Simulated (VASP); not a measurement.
# Ti in VASP: further runs

Runs on Ti. Level: PBE. Tasks: single point.

All numbers are computed with VASP 6.6.1; they aren't measurements. Logs are shortened: lines on timing, memory, paths and dates and some standing lists are left out, and cuts for length are marked.

## (1) The cell of the first run

The structure is tetragonal, space group I4/mmm (No. 139). Conventional cell: a = 3.043 Å, b = 3.043 Å, c = 4.112 Å, α = 90.00°, β = 90.00°, γ = 90.00°. Ti (site symmetry 4/mmm) has 12 Ti at 2.98 to 3.04 Å within 3.9 Å.

## (2) Single point, PBE (normal strain along x +0.0467, normal strain along y +0.0467)

Contents of INCAR:

```
PREC = Accurate
ENCUT = 520
EDIFF = 1E-6
ISMEAR = 0
SIGMA = 0.15
LREAL = F
LASPH = T
NELM = 100
ALGO = Fast
ISIF = 2
LWAVE = F
LCHARG = F
GGA = PE
NBANDS = 12
```

Contents of KPOINTS:

```
regular mesh
0
Gamma
  18 18 18
```

Contents of POSCAR:

```
Ti
1.0
    0.0000000000      2.1518670410      2.0558584513
    2.1518670410      0.0000000000      2.0558584513
    2.1518670410      2.1518670410      0.0000000000
Ti
1
Direct
    0.0000000000      0.0000000000      0.0000000000
```

Potentials or basis: VASP PAW PBE potentials, release 64 (Ti_sv).

The run is started by

```sh
cat potpaw_PBE.64/Ti_sv/POTCAR > POTCAR
mpirun -np 1 vasp_std > vasp.out
```

OUTCAR:

```text
PREC = Accurate
   ENCUT = 520
   EDIFF = 1E-6
   ISMEAR = 0
   LREAL = F
   LASPH = T
   NELM = 100
   ISIF = 2
   GGA = PE

 ion  position               nearest neighbor table
   1  0.000  0.000  0.000-

  LATTYP: Found a body centered tetragonal cell.
 ALAT       =     3.0431995538
 C/A-ratio  =     1.3511164253

  Lattice vectors:

 A1 = (   0.0000000000,  -2.1518670410,  -2.0558584513)
 A2 = (   0.0000000000,   2.1518670410,  -2.0558584513)
 A3 = (   2.1518670410,   0.0000000000,   2.0558584513)

Analysis of symmetry for initial positions (statically):
=====================================================================
 Subroutine PRICEL returns:
 Original cell was already a primitive cell.

 Routine SETGRP: Setting up the symmetry group for a
 body centered tetragonal supercell.

 Subroutine GETGRP returns: Found 16 space group operations
 (whereof 16 operations were pure point group operations)
 out of a pool of 16 trial point group operations.

The static configuration has the point symmetry D_4h.

Analysis of symmetry for dynamics (positions and initial velocities):
=====================================================================
 Subroutine PRICEL returns:
 Original cell was already a primitive cell.

 Routine SETGRP: Setting up the symmetry group for a
 body centered tetragonal supercell.

 Subroutine GETGRP returns: Found 16 space group operations
 (whereof 16 operations were pure point group operations)
 out of a pool of 16 trial point group operations.

The dynamic configuration has the point symmetry D_4h.

 Subroutine INISYM returns: Found 16 space group operations
 (whereof 16 operations are pure point group operations),
 and found     1 'primitive' translations

----------------------------------------------------------------------------------------

                                     Primitive cell

  volume of cell :      19.0394

  direct lattice vectors                    reciprocal lattice vectors
     0.000000000  2.151867041  2.055858451    -0.232356363  0.232356363  0.243207405
     2.151867041  0.000000000  2.055858451     0.232356363 -0.232356363  0.243207405
     2.151867041  2.151867041  0.000000000     0.232356363  0.232356363 -0.243207405

  length of vectors
     2.976085640  2.976085640  3.043199554     0.408813896  0.408813896  0.408813896

  position of ions in fractional coordinates (direct lattice)
     0.000000000  0.000000000  0.000000000

  ion indices of the primitive-cell ions
   primitive index   ion index
                 1           1

----------------------------------------------------------------------------------------

 KPOINTS: regular mesh

Automatic generation of k-mesh.
 Grid dimensions read from file:
 generate k-points for:   18   18   18

 Generating k-lattice:

  Cartesian coordinates                     Fractional coordinates (reciprocal lattice)
    -0.012908687  0.012908687  0.013511523     0.055555556 -0.000000000  0.000000000
     0.012908687 -0.012908687  0.013511523    -0.000000000  0.055555556  0.000000000
     0.012908687  0.012908687 -0.013511523     0.000000000  0.000000000  0.055555556

  Length of vectors
     0.022711883  0.022711883  0.022711883

  Shift w.r.t. Gamma in fractional coordinates (k-lattice)
     0.000000000  0.000000000  0.000000000

 Subroutine IBZKPT returns following result:
 ===========================================

 Found    480 irreducible k-points:

 Following reciprocal coordinates:
            Coordinates               Weight
  0.000000  0.000000  0.000000      1.000000
  0.055556 -0.000000  0.000000      8.000000
  0.111111 -0.000000  0.000000      8.000000
  0.166667 -0.000000  0.000000      8.000000
  0.222222 -0.000000  0.000000      8.000000
  0.277778  0.000000  0.000000      8.000000
[... 16 lines left out ...]
 -0.277778  0.055556  0.000000      8.000000
 -0.222222  0.055556  0.000000      8.000000
 [... further k-points ...]
   k-points           NKPTS =    480   k-points in BZ     NKDIM =    480   number of bands    NBANDS=     12
   number of dos      NEDOS =    301   number of ions     NIONS =      1
   total plane-waves  NPLWV =  13824
   dimension x,y,z NGX =    24 NGY =   24 NGZ =   24
   dimension x,y,z NGXF=    48 NGYF=   48 NGZF=   48
   ions per type =               1
   NGX,Y,Z   is equivalent  to a cutoff of  13.41, 13.41, 13.11 a.u.
   NGXF,Y,Z  is equivalent  to a cutoff of  26.81, 26.81, 26.22 a.u.
 SYSTEM =  unknown system
   PREC   = accura    normal or accurate (medium, high low for compatibility)
   ISTART =      0    job   : 0-new  1-cont  2-samecut
   ICHARG =      2    charge: 1-file 2-atom 10-const
   ISPIN  =      1    spin polarized calculation?
   LNONCOLLINEAR =      F non collinear calculations
   LSORBIT =      F    spin-orbit coupling
   LASPH  =      T    aspherical Exc in radial PAW
   ENCUT  =  520.0 eV  38.22 Ry    6.18 a.u.   5.53  5.53  5.66*2*pi/ulx,y,z
   NELM   =    100;   NELMIN=  2; NELMDL= -5     # of ELM steps
   EDIFF  = 0.1E-05   stopping-criterion for ELM
   LREAL  =      F    real-space projection
   EDIFFG = 0.1E-04   stopping-criterion for IOM
   NSW    =      0    number of steps for IOM
   IBRION =     -1    ionic relax: 0-MD 1-quasi-New 2-CG
   NFREE  =      0    steps in history (QN), initial steepest desc. (CG)
   ISIF   =      2    stress and relaxation
   ISYM   =      2    0-nonsym 1-usesym 2-fastsym
   POTIM  = 0.5000    time-step for ionic-motion
   TEBEG  =    0.0;   TEEND  =   0.0 temperature during run
   PSTRESS=    0.0 pullay stress
   NELECT =      12.0000    total number of electrons
   NUPDOWN=      -1.0000    fix difference up-down
   EMIN   =  10.00;   EMAX   =-10.00  energy-range for DOS
   EFERMI =   0.00;   METHOD = LEGACY
   ISMEAR =     0;   SIGMA  =   0.15  broadening in eV -4-tet -1-fermi 0-gaus
   EFERMI_NEDOS =   21; number of points for ismear=-14 and -15
   IALGO  =     68    algorithm
   IMIX   =      4    mixing-type and parameters
     AMIX     =   0.40;   BMIX     =  1.00
     AMIX_MAG =   1.60;   BMIX_MAG =  1.00
  volume/ion in A,a.u.               =      19.04       128.48
  Fermi-wavevector in a.u.,A,eV,Ry     =   1.403623  2.652463 26.805630  1.970158
  Thomas-Fermi vector in A             =   2.526267
   LORBIT       =      0    0 simple, 1 ext, 2 COOP (PROOUT), +10 PAW based schemes
   GGA     = PE    functional components
   LHFCALC =     F    Hartree Fock is set to
   AEXX    =    0.0000 exact exchange contribution
   IVDW    =     0    specifies the selected vdW correction
   LEPSILON=     F    determine dielectric tensor
   LRPA    =     F    only Hartree local field effects (RPA)
 non-spin polarized calculation
 RMM-DIIS sequential band-by-band and
 Gauss-broadening in eV      SIGMA  =   0.15
  energy-cutoff  :      520.00
  volume of cell :       19.04
 maximum number of plane-waves:       535
 NGX is ok and might be reduce to    24

 number of electron      12.0000002 magnetization

 Free energy of the ion-electron system (eV)
  ---------------------------------------------------
  ext. energy  EPLUGINS =         0.00000000
  ---------------------------------------------------
  free energy    TOTEN  =        -7.73778348 eV

  energy without entropy =       -7.71510932  energy(sigma->0) =       -7.72644640

 E-fermi :   7.2737     XC(G=0): -11.0738

 val. band max:        7.2650124047   @ k =  -0.3889   0.1111   0.0556
 cond. band min:       7.2776597459   @ k =  -0.3889   0.1111   0.3333
 fundamental gap:      0.0126473412
 Fermi energy:         7.2736880538

 k-point     1 :       0.0000    0.0000    0.0000
  band No.  band energies     occupation
      1     -49.5973      2.00000
      2     -25.5486      2.00000
      3     -25.5486      2.00000
      4     -25.5421      2.00000
      5       1.4163      2.00000
      6       7.9954      0.00000
      7       7.9954      0.00000
      8       8.3026      0.00000
      9       9.3409      0.00000
     10       9.6889      0.00000
     11      22.0494      0.00000
     12      25.7500      0.00000

 k-point     2 :       0.0556   -0.0000    0.0000
  band No.  band energies     occupation
      1     -49.5948      2.00000
      2     -25.5621      2.00000
      3     -25.5510      2.00000
      4     -25.5454      2.00000
      5       1.5084      2.00000
      6       7.9702      0.00000
      7       8.0271      0.00000
      8       8.3055      0.00000
      9       9.3254      0.00000
     10       9.6649      0.00000
     11      22.1015      0.00000
     12      25.1410      0.00000

 k-point     3 :       0.1111   -0.0000    0.0000
  band No.  band energies     occupation
      1     -49.5876      2.00000
      2     -25.6054      2.00000
      3     -25.5580      2.00000
      4     -25.5501      2.00000
      5       1.7792      2.00000
      6       7.8624      0.00000
      7       8.1067      0.00000
      8       8.3495      0.00000
      9       9.2967      0.00000
     10       9.6067      0.00000
     11      22.1209      0.00000
     12      23.8329      0.00000

 k-point     4 :       0.1667   -0.0000    0.0000
  band No.  band energies     occupation
      1     -49.5765      2.00000
      2     -25.6721      2.00000
      3     -25.5687      2.00000
      4     -25.5567      2.00000
      5       2.2119      2.00000
      6       7.6747      0.00016
      7       8.1847      0.00000
      8       8.4318      0.00000
      9       9.3098      0.00000
     10       9.5572      0.00000
     11      21.4321      0.00000
     12      23.0393      0.00000

 k-point     5 :       0.2222   -0.0000    0.0000
  band No.  band energies     occupation
      1     -49.5630      2.00000
      2     -25.7531      2.00000
      3     -25.5818      2.00000
      4     -25.5648      2.00000
      5       2.7746      2.00000
      6       7.4657      0.07032
      7       8.1950      0.00000
      8       8.4819      0.00000
      9       9.4335      0.00000
     10       9.5843      0.00000
     11      20.0033      0.00000
     12      22.7825      0.00000
[... 228 lines left out ...]
      1     -49.5199      2.00000
      2     -25.9919      2.00000
      3     -25.6207      2.00000
      4     -25.6048      2.00000
      5       4.7053      2.00000
      6       7.3555      0.44077
      7       7.9418      0.00000
      8       8.1987      0.00000
      9      10.2136      0.00000
     10      10.4316      0.00000
     11      15.4886      0.00000
     12      21.5400      0.00000

 k-point    22 :      -0.3333    0.0556    0.0000
  band No.  band energies     occupation
      1     -49.5300      2.00000
      2     -25.9343      2.00000
      3     -25.6092      2.00000
      4     -25.6008      2.00000
      5       4.2702      2.00000
      6       7.2304      1.31702
      7       8.0361      0.00000
      8       8.2613      0.00000
      9       9.9043      0.00000
     10      10.2421      0.00000
     11      16.6799      0.00000
     12      21.8833      0.00000

 k-point    23 :      -0.2778    0.0556    0.0000
  band No.  band energies     occupation
      1     -49.5430      2.00000
      2     -25.8598      2.00000
      3     -25.5956      2.00000
      4     -25.5939      2.00000
      5       3.6728      2.00000
      6       7.2440      1.22017
      7       8.1518      0.00000
      8       8.3556      0.00000
      9       9.5730      0.00000
     10      10.0209      0.00000
     11      18.0932      0.00000
     12      22.2838      0.00000

 k-point    24 :      -0.2222    0.0556    0.0000
  band No.  band energies     occupation
      1     -49.5572      2.00000
      2     -25.7772      2.00000
      3     -25.5851      2.00000
      4     -25.5814      2.00000
      5       3.0305      2.00000
      6       7.3718      0.35504
      7       8.2482      0.00000
      8       8.4406      0.00000
      9       9.2939      0.00000
     10       9.8232      0.00000
     11      19.6073      0.00000
     12      22.6235      0.00000

 [... further k-points ...]
[... 5 lines left out ...]
  --------------------------------------------------------------------------------------
  -------------------------------------------------------------------------------------
  Total       -1.0481654     -1.0481654     -0.8738813      0.0000000      0.0000000     -0.0000000
  in kB      -88.2036040    -88.2036040    -73.5375155      0.0000000      0.0000000     -0.0000000
  external PRESSURE =     -83.3149078 kB  Pullay stress =       0.0000000 kB

 VOLUME and BASIS-vectors are now :
 -----------------------------------------------------------------------------
  energy-cutoff  :      520.00
  volume of cell :       19.04
      direct lattice vectors                 reciprocal lattice vectors
     0.000000000  2.151867041  2.055858451    -0.232356363  0.232356363  0.243207405
     2.151867041  0.000000000  2.055858451     0.232356363 -0.232356363  0.243207405
     2.151867041  2.151867041  0.000000000     0.232356363  0.232356363 -0.243207405

 POSITION                                       TOTAL-FORCE (eV/Angst)
 -----------------------------------------------------------------------------------
      0.00000      0.00000      0.00000         0.000000      0.000000      0.000000
 -----------------------------------------------------------------------------------
    total drift:                                0.000000      0.000000     -0.000000

  FREE ENERGIE OF THE ION-ELECTRON SYSTEM (eV)
  ---------------------------------------------------
  free  energy   TOTEN  =        -7.7377834757 eV

  energy  without entropy=       -7.7151093162  energy(sigma->0) =       -7.72644640
```

It took 74 s on 1 thread of Intel Xeon Platinum 8488C (Sapphire Rapids), shared host; peak memory 0.22 GiB.

What came out:

```
Free energy            : -7.7378 eV
Pressure               : -8.3 GPa
Band gap on the k mesh : zero (bands 6 and 7 overlap by 1.21 eV)
```

Caveat: the cell differs from its parent crystal (normal strain along x +0.0467, normal strain along y +0.0467); the cell stands under tension.

(Continued in part 2 of 2.)
